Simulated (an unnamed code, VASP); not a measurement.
One calculation of MgSe, two programs

Contents of INCAR:

```
PREC = Accurate
ENCUT = 600
EDIFF = 1E-6
ISMEAR = 0
SIGMA = 0.01
LREAL = F
LASPH = T
NELM = 120
ALGO = Normal
ISIF = 2
LWAVE = F
LCHARG = F
GGA = PS
NBANDS = 11
GGA_COMPAT = F
```

Contents of KPOINTS:

```
regular mesh
0
Gamma
  6 6 6
```

POSCAR

```
MgSe
1.0
    0.0000000000      2.9685313219      2.9685313219
    2.9685313219      0.0000000000      2.9685313219
    2.9685313219      2.9685313219      0.0000000000
Mg Se
1 1
Direct
    0.0000000000      0.0000000000      0.0000000000
    0.2500000000      0.2500000000      0.2500000000
```

Input for the unnamed code:

```yaml
crystal:
  lattice:
    - [0.0, 2.9685313219, 2.9685313219]
    - [2.9685313219, 0.0, 2.9685313219]
    - [2.9685313219, 2.9685313219, 0.0]
  atoms:
    - { symbol: Mg, position: [0.0, 0.0, 0.0] }
    - { symbol: Se, position: [0.25, 0.25, 0.25] }
basis: {}
kpoints:
  mp_grid: { grid: [6, 6, 6] }
  band_path:
    path:
      - [0.0, 0.0, 0.0]
      - [0.0, 0.0, 0.0]
      - [0.5, 0.5, 0.0]
      - [0.5, 0.5, 0.5]
      - [0.0056694772, 0.0056694772, 0.0]
      - [-0.0056694772, -0.0056694772, 0.0]
      - [0.0065465484, 0.0065465484, 0.0065465484]
      - [-0.0065465484, -0.0065465484, -0.0065465484]
      - [0.0056694772, 0.0056694772, 0.0]
      - [-0.0056694772, -0.0056694772, 0.0]
      - [0.5056694772, 0.5056694772, 0.0]
      - [0.4943305228, 0.4943305228, 0.0]
      - [0.5, 0.5056694772, 0.0056694772]
      - [0.5, 0.4943305228, -0.0056694772]
      - [0.5065465484, 0.5065465484, 0.5065465484]
      - [0.4934534516, 0.4934534516, 0.4934534516]
      - [0.4959910742, 0.5040089258, 0.5]
      - [0.5040089258, 0.4959910742, 0.5]
    npoints: 1
hamiltonian:
  xc: pbesol
  pseudopotentials: { kind: all_electron, lapw: {} }
scf:
  occupations: { method: fixed }
  n_extra_bands: 5
output:
  forces: true
  stress: true
  eigenvalues: true
```

Alike in both runs: task single point; functional PBEsol; k mesh 6 × 6 × 6; no spin polarisation.

|  | VASP | unnamed code |
| --- | --- | --- |
| version | VASP 6.6.1 | unnamed code |
| potentials or method | VASP PAW PBE potentials, release 64 (Mg, Se), cutoff 600 eV | scalar-relativistic, all-electron LAPW |
| occupations | gaussian, width 0.01 eV | fixed |

|  | VASP | unnamed code | unnamed code less VASP |
| --- | --- | --- | --- |
| gap on the k mesh at the Fermi level (eV) | 2.52 | 2.52 | -0.002 |
| least direct gap on the mesh (eV) | 2.52 | 2.52 | -0.002 |
| pressure (GPa) | 0.0 | 0.0 | -0.01 |

VASP's potentials were made for PBE, not for PBEsol. The unnamed code ran all-electron here, and VASP with PAW potentials.

Cost of the runs:

- unnamed code: 1 s of wall time on 4 threads of an AMD EPYC 9R45 (Zen 5), started by `dft run input.yaml --threads 4 --pin off --max-ram 10240MiB --backend cpu --events-out ev --progress --plain --runs-dir out`.

Each time is that of a single run on a host shared with other jobs, which can slow it. A time includes anything else that the run computed. The unnamed code was a development build. These times show the scale of the cost.
